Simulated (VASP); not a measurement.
Input of a VASP 6.6.1 run:

The input INCAR:

```
  PREC = Accurate
  ENCUT = 500
  EDIFF = 1E-7
  ISMEAR = 0
  SIGMA = 0.01
  LREAL = False
  LASPH = True
  NELM = 120
  ALGO = Normal
  ISIF = 3
  LWAVE = False
  LCHARG = False
  GGA = PE
  IBRION = 2
  NSW = 80
  EDIFFG = -0.005
  GGA_COMPAT = False
  NELMIN = 4
```

File KPOINTS:

```
Automatic mesh
0
Gamma
  6 6 2
```

Contents of POSCAR:

```
GaSe
1.0
    3.7420000000      0.0000000000      0.0000000000
   -1.8710000000      3.2406670600      0.0000000000
    0.0000000000      0.0000000000     15.9190000000
Ga Se
4 4
Direct
    0.3333333300      0.6666666700      0.1770000000
    0.6666666700      0.3333333300      0.6770000000
    0.3333333300      0.6666666700      0.3230000000
    0.6666666700      0.3333333300      0.8230000000
    0.3333333300      0.6666666700      0.6000000000
    0.6666666700      0.3333333300      0.1000000000
    0.3333333300      0.6666666700      0.9000000000
    0.6666666700      0.3333333300      0.4000000000
```

Potentials or basis: VASP PAW PBE potentials, release 64 (Ga_d, Se).

Launch:

```sh
$ cat potpaw_PBE.64/Ga_d/POTCAR potpaw_PBE.64/Se/POTCAR > POTCAR
$ mpirun -np 1 vasp_std > vasp.out
```

(1) Estimate the band gap on the k mesh.

(2) Predict the relaxed cell.

(3) What does it give for the relaxed volume?

(4) What does it give for the space group after relaxing (to 0.1 Å)?

Answers

(1) 1.14 eV.

(2) a = 3.820 Å, b = 3.820 Å, c = 17.492 Å, α = 90.00°, β = 90.00°, γ = 120.00°.

(3) 27.63 Å³/atom.

(4) P6_3/mmc (No. 194).

Caveat: this functional lacks dispersion, which binds layers or chains, so the pressure and a relaxed spacing across them are unreliable.

Run time: a run of the PBE cell relaxation behind this (8 atoms in its input) needed 24 min (wall time) on one MPI rank of Intel Xeon Platinum 8375C (Ice Lake). The host was shared, so the time is rough.
